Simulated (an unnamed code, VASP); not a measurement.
## One calculation of Pt, two programs

```
Pt
1.0
     0.00000    2.64306    2.64306
     2.64306    0.00000    2.64306
     2.64306    2.64306    0.00000
Pt
2
Direct
  0.87500 0.87500 0.87500
  0.12500 0.12500 0.12500
```

Alike in both runs: task relaxation of cell and atoms; functional LDA; k mesh 12 × 12 × 12; occupations fermi-dirac, width 0.1 eV; no spin polarisation.

```csv
,VASP,unnamed code
version,VASP 6.6.1,unnamed code
potentials or method,"VASP PAW LDA potentials, release 64 (Pt)","PAW with the unnamed code's default frozen-core files, scalar-relativistic"
plane-wave cutoff (eV),600,420
valence electrons in the cell,20,36
```

|  | VASP | unnamed code | unnamed code less VASP |
| --- | --- | --- | --- |
| relaxed volume (Å³/atom) | 22.54 | 22.53 | -0.008 |
| relaxed cell length with the largest relative difference (Å) | 3.995 | 3.994 | -0.0005 |

LDA's correlation is that of Perdew and Zunger in VASP and of Perdew and Wang (1992) in the unnamed code. VASP's potentials hold 20 valence electrons a cell and the unnamed code's 36, so a difference there can come from the potentials and not from the codes.

Neither program's run includes spin-orbit coupling. Noted on VASP's run: the volume moved by over 15 %.

How long it took:

- unnamed code: 24 s of wall time on 1 thread of an Arm Neoverse V1, started by `dft run input.yaml --threads 1 --pin off --max-ram 2048MiB --backend cpu --events-out ev --progress --plain --runs-dir out`.

Each time is that of a single run on a host shared with other jobs, which can slow it. The unnamed code's time covers its whole relaxation, of 8 steps. The unnamed code was a development build. These times show the scale of the cost.
